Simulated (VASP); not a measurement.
# O (Pm-3m) in VASP: further runs, part 2 of 2

VASP 6.6.1.

**4. Electric field gradients, PBE (volume scaled by 1.04)**

File INCAR:

```
PREC     = Accurate       # precision mode
ENCUT    = 520            # plane-wave cutoff, eV
EDIFF    = 1E-8           # SCF threshold, eV
ISMEAR   = -1             # smearing method
SIGMA    = 0.03           # smearing width, eV
LREAL    = F              # projectors in reciprocal space
LASPH    = T              # aspherical terms in the spheres
NELM     = 80             # most SCF steps
ALGO     = Normal         # electronic algorithm
ISIF     = 2              # what is computed and relaxed
LWAVE    = F              # write WAVECAR
LCHARG   = F              # write CHGCAR
GGA      = PE             # functional
LEFG     = T            
NBANDS   = 9              # bands
```

File KPOINTS:

```
Automatic mesh
0
Gamma
  18 18 18
```

File POSCAR:

```
O
1.0
    2.0234208013      0.0000000000      0.0000000000
    0.0000000000      2.0234208013      0.0000000000
    0.0000000000      0.0000000000      2.0234208013
O
1
Direct
    0.0000000000      0.0000000000      0.0000000000
```

Potentials or basis: VASP PAW PBE potentials, release 64 (O).

Command:

```bash
$ cat potpaw_PBE.64/O/POTCAR > POTCAR
$ mpirun -np 1 vasp_std > vasp.out
```

OUTCAR:

```text
PREC = Accurate
   ENCUT = 520
   EDIFF = 1E-8
   ISMEAR = -1
   LREAL = F
   LASPH = T
   NELM = 80
   ISIF = 2
   GGA = PE

 ion  position               nearest neighbor table
   1  0.000  0.000  0.000-

  LATTYP: Found a simple cubic cell.
 ALAT       =     2.0234208013

  Lattice vectors:

 A1 = (   2.0234208013,   0.0000000000,   0.0000000000)
 A2 = (   0.0000000000,   2.0234208013,   0.0000000000)
 A3 = (   0.0000000000,   0.0000000000,   2.0234208013)

Analysis of symmetry for initial positions (statically):
=====================================================================
 Subroutine PRICEL returns:
 Original cell was already a primitive cell.

 Routine SETGRP: Setting up the symmetry group for a
 simple cubic supercell.

 Subroutine GETGRP returns: Found 48 space group operations
 (whereof 48 operations were pure point group operations)
[... 468 lines left out ...]

 VOLUME and BASIS-vectors are now :
 -----------------------------------------------------------------------------
  energy-cutoff  :      520.00
  volume of cell :        8.28
      direct lattice vectors                 reciprocal lattice vectors
     2.023420801  0.000000000  0.000000000     0.494212573  0.000000000  0.000000000
     0.000000000  2.023420801  0.000000000     0.000000000  0.494212573  0.000000000
     0.000000000  0.000000000  2.023420801     0.000000000  0.000000000  0.494212573

 POSITION                                       TOTAL-FORCE (eV/Angst)
 -----------------------------------------------------------------------------------
      0.00000      0.00000      0.00000         0.000000      0.000000      0.000000
 -----------------------------------------------------------------------------------
    total drift:                               -0.000000      0.000000      0.000000

  FREE ENERGIE OF THE ION-ELECTRON SYSTEM (eV)
  ---------------------------------------------------
  free  energy   TOTEN  =        -3.1101700875 eV

  energy  without entropy=       -3.1077968744  energy(sigma->0) =       -3.10898348

 Electric field gradients (V/A^2)
---------------------------------------------------------------------
 ion       V_xx      V_yy      V_zz      V_xy      V_xz      V_yz
---------------------------------------------------------------------
   1       0.000    -0.000     0.000     0.000     0.000    -0.000
---------------------------------------------------------------------

 Electric field gradients after diagonalization (V/A^2)
 (convention: |V_zz| > |V_xx| > |V_yy|)
----------------------------------------------------------------------
 ion       V_xx      V_yy      V_zz     asymmetry (V_yy - V_xx)/ V_zz
----------------------------------------------------------------------
   1       0.000     0.000    -0.000       0.457
----------------------------------------------------------------------

           NMR quadrupolar parameters

 Cq : quadrupolar parameter    Cq=e*Q*V_zz/h
 eta: asymmetry parameters     (V_yy - V_xx)/ V_zz
 Q  : nuclear electric quadrupole moment in mb (millibarn)
----------------------------------------------------------------------
 ion       Cq(MHz)       eta       Q (mb)
----------------------------------------------------------------------
   1      -0.000       0.457       1.000
----------------------------------------------------------------------
```

OSZICAR:

```text
N       E                     dE             d eps       ncg     rms          rms(c)
DAV:   1     0.457721306255E+01    0.45772E+01   -0.35707E+03  4337   0.636E+02
DAV:   2    -0.305437561089E+01   -0.76316E+01   -0.71922E+01  4682   0.845E+01
DAV:   3    -0.310525497045E+01   -0.50879E-01   -0.50479E-01  4837   0.559E+00
DAV:   4    -0.310528728161E+01   -0.32311E-04   -0.32311E-04  4843   0.156E-01
DAV:   5    -0.310528730009E+01   -0.18480E-07   -0.18731E-07  4693   0.321E-03    0.410E-01
DAV:   6    -0.310790990584E+01   -0.26226E-02   -0.17135E-03  4353   0.330E-01    0.239E-01
DAV:   7    -0.311001872132E+01   -0.21088E-02   -0.16245E-03  4253   0.328E-01    0.574E-02
DAV:   8    -0.311016860020E+01   -0.14988E-03   -0.19601E-04  4188   0.115E-01    0.713E-03
DAV:   9    -0.311017033573E+01   -0.17355E-05   -0.24535E-06  4350   0.151E-02    0.255E-03
DAV:  10    -0.311017000183E+01    0.33391E-06   -0.67750E-07  4164   0.671E-03    0.459E-04
DAV:  11    -0.311017003944E+01   -0.37616E-07   -0.18701E-08  4573   0.117E-03    0.269E-04
DAV:  12    -0.311017008696E+01   -0.47521E-07   -0.32716E-09  3929   0.431E-04    0.932E-06
DAV:  13    -0.311017008746E+01   -0.50056E-09   -0.27460E-11  2035   0.579E-05
   1 F= -.31101701E+01 E0= -.31089835E+01  d E =-.237321E-02
```

stdout:

```text
POSCAR found type information on POSCAR O
 POSCAR found :  1 types and       1 ions
 scaLAPACK will be used
 LDA part: xc-table for (Slater+PW92), standard interpolation
 POSCAR, INCAR and KPOINTS ok, starting setup
 FFT: planning ... GRIDC
 FFT: planning ... GRID_SOFT
 FFT: planning ... GRID
 WAVECAR not read
 entering main loop
ion   1
```

Wall time 3.6 s (1 thread of Intel Xeon 6975P-C (Granite Rapids), shared host); peak memory 0.12 GiB.

What came out:

| Property | Result |
| --- | --- |
| Free energy | -3.1102 eV |
| Pressure | -6.6 GPa |
| Band gap on the k mesh | zero (band 3 reaches 3.98 eV, above the bottom of band 4 at -1.32 eV) |

Levels at points of the mesh, in eV from the Fermi level:
```csv
k point,band 1,band 2,band 3,band 4,band 5,band 6,band 7
"(0.00, 0.00, 0.00)",-21.72,1.01,1.01,1.01,15.46,26.79,26.79
"(0.50, 0.00, 0.00)",-18.55,-7.71,1.92,1.92,20.65,24.71,32.52
"(0.50, 0.50, 0.00)",-15.79,-5.22,-5.22,2.68,13.68,30.19,30.19
"(0.50, 0.50, 0.50)",-13.34,-3.38,-3.38,-3.38,20.74,20.74,20.74
```

Caveat: the cell differs from its parent crystal (volume scaled by 1.04); without QUAD_EFG the Cq values of the log hold for a quadrupole moment of 1 mb, not for the nuclei.

**5. Density of states, PBE**

This run uses another cell than the first one, of 7.97 Å³/atom, 0.980 times its volume.

File POSCAR:

```
O
1.0
    1.9971396344      0.0000000000      0.0000000000
    0.0000000000      1.9971396344      0.0000000000
    0.0000000000      0.0000000000      1.9971396344
O
1
Direct
    0.0000000000      0.0000000000      0.0000000000
```

File INCAR.step1:

```
SYSTEM = O
PREC     = Accurate       ! precision mode
ENCUT    = 520            ! plane-wave cutoff, eV
EDIFF    = 1E-6           ! SCF threshold, eV
ISMEAR   = -1             ! smearing method
SIGMA    = 0.03           ! smearing width, eV
LREAL    = .FALSE.        ! projectors in reciprocal space
LASPH    = .TRUE.         ! aspherical terms in the spheres
NELM     = 80             ! most SCF steps
ALGO     = Normal         ! electronic algorithm
ISIF     = 2              ! what is computed and relaxed
LWAVE    = .FALSE.        ! write WAVECAR
LCHARG   = .TRUE.         ! write CHGCAR
GGA      = PE             ! functional
NBANDS   = 9              ! bands
```

File KPOINTS.step1:

```
regular mesh
0
G
  18 18 18
  0 0 0
```

File INCAR.step2:

```
SYSTEM = O
PREC     = Accurate       ! precision mode
ENCUT    = 520            ! plane-wave cutoff, eV
EDIFF    = 1E-6           ! SCF threshold, eV
ISMEAR   = -5             ! smearing method
SIGMA    = 0.03           ! smearing width, eV
LREAL    = .FALSE.        ! projectors in reciprocal space
LASPH    = .TRUE.         ! aspherical terms in the spheres
NELM     = 80             ! most SCF steps
ALGO     = Normal         ! electronic algorithm
ISIF     = 2              ! what is computed and relaxed
LWAVE    = .FALSE.        ! write WAVECAR
LCHARG   = .FALSE.        ! write CHGCAR
GGA      = PE             ! functional
LORBIT   = 10             ! projections on sites
NBANDS   = 9              ! bands
NEDOS    = 2001           ! points of the DOS
ICHARG   = 11             ! starting density
```

File KPOINTS.step2:

```
regular mesh
0
G
  27 27 27
  0 0 0
```

Potentials or basis: VASP PAW PBE potentials, release 64 (O).

Command:

```bash
$ cat potpaw_PBE.64/O/POTCAR > POTCAR
$ cp INCAR.step1 INCAR
$ cp KPOINTS.step1 KPOINTS
$ mpirun -np 1 vasp_std > vasp.out
$ cp INCAR.step2 INCAR
$ cp KPOINTS.step2 KPOINTS
$ mpirun -np 1 vasp_std > vasp.out
```

OUTCAR:

```text
SYSTEM = O
   PREC = Accurate
   ENCUT = 520
   EDIFF = 1E-6
   ISMEAR = -5
   LREAL = .FALSE.
   LASPH = .TRUE.
   NELM = 80
   ISIF = 2
   GGA = PE
   LORBIT = 10
   ICHARG = 11

 ion  position               nearest neighbor table
   1  0.000  0.000  0.000-

  LATTYP: Found a simple cubic cell.
 ALAT       =     1.9971396344

  Lattice vectors:

 A1 = (   1.9971396344,   0.0000000000,   0.0000000000)
 A2 = (   0.0000000000,   1.9971396344,   0.0000000000)
 A3 = (   0.0000000000,   0.0000000000,   1.9971396344)

Analysis of symmetry for initial positions (statically):
=====================================================================
 Subroutine PRICEL returns:
 Original cell was already a primitive cell.

 Routine SETGRP: Setting up the symmetry group for a
 simple cubic supercell.

 Subroutine GETGRP returns: Found 48 space group operations
 (whereof 48 operations were pure point group operations)
 out of a pool of 48 trial point group operations.

The static configuration has the point symmetry O_h .

Analysis of symmetry for dynamics (positions and initial velocities):
=====================================================================
 Subroutine PRICEL returns:
 Original cell was already a primitive cell.

 Routine SETGRP: Setting up the symmetry group for a
 simple cubic supercell.

 Subroutine GETGRP returns: Found 48 space group operations
 (whereof 48 operations were pure point group operations)
 out of a pool of 48 trial point group operations.

The dynamic configuration has the point symmetry O_h .

 Subroutine INISYM returns: Found 48 space group operations
 (whereof 48 operations are pure point group operations),
 and found     1 'primitive' translations

----------------------------------------------------------------------------------------

[... 116 lines left out ...]
   LORBIT       =     10    0 simple, 1 ext, 2 COOP (PROOUT), +10 PAW based schemes
   GGA     = PE    functional components
   LHFCALC =     F    Hartree Fock is set to
   AEXX    =    0.0000 exact exchange contribution
   IVDW    =     0    specifies the selected vdW correction
   LEPSILON=     F    determine dielectric tensor
   LRPA    =     F    only Hartree local field effects (RPA)
 non-spin polarized calculation
 Fermi weights with tetrahedron method with Bloechl corrections
  energy-cutoff  :      520.00
  volume of cell :        7.97
 maximum number of plane-waves:       228
 NGX is ok and might be reduce to    16

 number of electron       6.0000000 magnetization

 Free energy of the ion-electron system (eV)
  ---------------------------------------------------
  ext. energy  EPLUGINS =         0.00000000
  ---------------------------------------------------
  free energy    TOTEN  =        -3.12044528 eV

  energy without entropy =       -3.12044528  energy(sigma->0) =       -3.12044528

 E-fermi :   2.5558     XC(G=0): -11.8781

 val. band max:        2.6853331106   @ k =   0.2963   0.1481   0.1481
 cond. band min:       2.4805317212   @ k =   0.4074   0.1852   0.1852
 fundamental gap:     -0.2048013894
 Fermi energy:         2.5558173847

 k-point     1 :       0.0000    0.0000    0.0000
  band No.  band energies     occupation
      1     -19.5949      2.00000
      2       3.6251      0.00000
      3       3.6251      0.00000
      4       3.6251      0.00000
      5      18.4870      0.00000
      6      29.6272      0.00000
      7      29.6272      0.00000
      8      47.0860      0.00000
      9      47.0860      0.00000
[... 265 lines left out ...]
 k-point    24 :       0.3704    0.0370    0.0000
  band No.  band energies     occupation
      1     -16.9309      2.00000
      2      -4.0714      2.00000
      3       4.3223      0.00000
      4       4.4484      0.00000
      5      22.3608      0.00000
      6      29.2936      0.00000
      7      33.9121      0.00000
      8      40.8901      0.00000
      9      41.3545      0.00000

 [... further k-points ...]

------------------------ aborting loop because EDIFF is reached ----------------------------------------

  FORCE on cell =-STRESS in cart. coord.  units (eV):
  Direction    XX          YY          ZZ          XY          YZ          ZX
  --------------------------------------------------------------------------------------
  -------------------------------------------------------------------------------------
  Total       -0.0330894     -0.0330894     -0.0330894     -0.0000000      0.0000000      0.0000000
  in kB       -6.6553913     -6.6553913     -6.6553913     -0.0000000      0.0000000      0.0000000
  external PRESSURE =      -6.6553913 kB  Pullay stress =       0.0000000 kB

 VOLUME and BASIS-vectors are now :
 -----------------------------------------------------------------------------
  energy-cutoff  :      520.00
  volume of cell :        7.97
      direct lattice vectors                 reciprocal lattice vectors
     1.997139634  0.000000000  0.000000000     0.500716116  0.000000000  0.000000000
     0.000000000  1.997139634  0.000000000     0.000000000  0.500716116  0.000000000
     0.000000000  0.000000000  1.997139634     0.000000000  0.000000000  0.500716116

 POSITION                                       TOTAL-FORCE (eV/Angst)
 -----------------------------------------------------------------------------------
      0.00000      0.00000      0.00000         0.000000      0.000000      0.000000
 -----------------------------------------------------------------------------------
    total drift:                               -0.000000      0.000000      0.000000

  FREE ENERGIE OF THE ION-ELECTRON SYSTEM (eV)
  ---------------------------------------------------
  free  energy   TOTEN  =        -3.1204452805 eV

  energy  without entropy=       -3.1204452805  energy(sigma->0) =       -3.12044528

 total charge

# of ion       s       p       d       tot
------------------------------------------
    1        1.670   2.929   0.000   4.599
```

OUTCAR.step1:

```text
SYSTEM = O
   PREC = Accurate
   ENCUT = 520
   EDIFF = 1E-6
   ISMEAR = -1
   LREAL = .FALSE.
[... 504 lines left out ...]

 POSITION                                       TOTAL-FORCE (eV/Angst)
 -----------------------------------------------------------------------------------
      0.00000      0.00000      0.00000         0.000000      0.000000      0.000000
 -----------------------------------------------------------------------------------
    total drift:                               -0.000000      0.000000      0.000000

  FREE ENERGIE OF THE ION-ELECTRON SYSTEM (eV)
  ---------------------------------------------------
  free  energy   TOTEN  =        -3.1163489828 eV

  energy  without entropy=       -3.1140586828  energy(sigma->0) =       -3.11520383
```

OSZICAR.step1:

```text
N       E                     dE             d eps       ncg     rms          rms(c)
DAV:   1     0.488575165470E+01    0.48858E+01   -0.36152E+03  4352   0.639E+02
DAV:   2    -0.305537348417E+01   -0.79411E+01   -0.74615E+01  4595   0.851E+01
DAV:   3    -0.311065603433E+01   -0.55283E-01   -0.55173E-01  4942   0.576E+00
DAV:   4    -0.311068510876E+01   -0.29074E-04   -0.29075E-04  4751   0.143E-01
DAV:   5    -0.311068512782E+01   -0.19054E-07   -0.18843E-07  4622   0.322E-03    0.406E-01
DAV:   6    -0.311389631853E+01   -0.32112E-02   -0.66674E-04  4360   0.223E-01    0.251E-01
DAV:   7    -0.311634447860E+01   -0.24482E-02   -0.18017E-03  4219   0.359E-01    0.263E-02
DAV:   8    -0.311634791146E+01   -0.34329E-05   -0.70680E-05  4253   0.677E-02    0.770E-03
DAV:   9    -0.311634919939E+01   -0.12879E-05   -0.19354E-06  4293   0.121E-02    0.296E-03
DAV:  10    -0.311634898281E+01    0.21658E-06   -0.10060E-06  4013   0.844E-03
   1 F= -.31163490E+01 E0= -.31152038E+01  d E =-.229030E-02
```

It took 9.9 s on 1 thread of Intel Xeon 6975P-C (Granite Rapids), shared host; peak memory 0.14 GiB.

What came out:

| Property | Result |
| --- | --- |
| Valence electrons inside the program's atomic spheres | O 4.60 |

Caveat: tetrahedron occupations give inexact forces and stress in metals.

**6. The runs side by side**

| task | cell | k mesh for the DOS | occupations for the DOS | gap on the mesh (eV) | pressure (GPa) |
| --- | --- | --- | --- | --- | --- |
| electric field gradients | a = 2.010 Å, 1 atom | - | - | none | -3.6 |
| electric field gradients | a = 2.023 Å, 1 atom | - | - | none | -6.6 |
| density of states | a = 1.997 Å, 1 atom | 27 × 27 × 27 | tetrahedron | - | - |

Alike in all rows: level PBE; potentials or basis VASP PAW PBE potentials, release 64 (O); no spin polarisation; k mesh 18 × 18 × 18; cutoff (eV) 520; smearing fermi-dirac 0.03 eV.

Caveats: tetrahedron occupations give inexact forces and stress in metals (some runs).

Absolute energies hang on the potentials; compare differences alone.
